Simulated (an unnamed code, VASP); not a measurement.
# Os: VASP beside the unnamed code

The input INCAR:

```
SYSTEM = Os
ALGO = Normal
EDIFF = 1E-6
ENCUT = 560
GGA = CA
GGA_COMPAT = .FALSE.
ISIF = 2
ISMEAR = -1
LASPH = .TRUE.
LCHARG = .FALSE.
LREAL = .FALSE.
LWAVE = .FALSE.
NBANDS = 23
NELM = 120
PREC = Accurate
SIGMA = 0.05
```

KPOINTS

```
k-points
0
G
  13 13 7
  0 0 0
```

Contents of POSCAR:

```
Os
1.0
    2.7305981567      0.0000000000      0.0000000000
   -1.3652990784      2.3647673712      0.0000000000
    0.0000000000      0.0000000000      4.4235690139
Os
2
Direct
    0.2133333333      0.6066666667      0.1600000000
    0.7866666667      0.3933333333      0.8400000000
```

Input for the unnamed code:

```yaml
crystal:
  lattice:
    - [2.7305981567, 0.0, 0.0]
    - [-1.3652990784, 2.3647673712, 0.0]
    - [0.0, 0.0, 4.4235690139]
  atoms:
    - { symbol: Os, position: [0.2133333333, 0.6066666667, 0.16] }
    - { symbol: Os, position: [0.7866666667, 0.3933333333, 0.84] }
kpoints:
  mp_grid: { grid: [13, 13, 7] }
scf:
  occupations: { method: fermi_dirac, width: 0.05 }
hamiltonian:
  xc: lda
  pseudopotentials: { kind: paw, level: accurate }
output:
  forces: true
  stress: true
  eigenvalues: true
```

Alike in both runs: task single point; functional LDA; k mesh 13 × 13 × 7; occupations fermi-dirac, width 0.05 eV; no spin polarisation.

|  | VASP | unnamed code |
| --- | --- | --- |
| version | VASP 6.6.1 | unnamed code |
| potentials or method | VASP PAW LDA potentials, release 64 (Os_sv_GW) | PAW with other files of the unnamed code's library (level accurate), scalar-relativistic |
| plane-wave cutoff (eV) | 560 | 700 |
| valence electrons in the cell | 32 | 32 |

|  | VASP | unnamed code | unnamed code less VASP |
| --- | --- | --- | --- |
| pressure (GPa) | 231.0 | 213.3 | -17.69 |
| traceless stress, the component that is largest in VASP (GPa) | 181.88 | 163.10 | -18.786 |
| rms of the force components (eV/Å) | 31.144 | 28.229 | -2.9147 |

The unnamed code warns that its potentials were made for another functional, while VASP's fit it. LDA's correlation is that of Perdew and Zunger in VASP and of Perdew and Wang (1992) in the unnamed code. Atom by atom the forces differ by 2.920 eV/Å (rms over components). Both programs put the cell under a high pressure, so it lies far from rest at this level.

Spin-orbit coupling is off throughout. Noted on VASP's run: the cell as given lies far from equilibrium.

How long it took:

- unnamed code: 20 s of wall time on 1 thread of an Arm Neoverse V1, started by `dft run input.yaml --threads 1 --pin off --max-ram 2048MiB --backend cpu --events-out ev --progress --plain --runs-dir out`.

Each run was timed once on a host shared with other jobs, which can slow it. A run may also have computed things that aren't shown. The unnamed code was a development build.
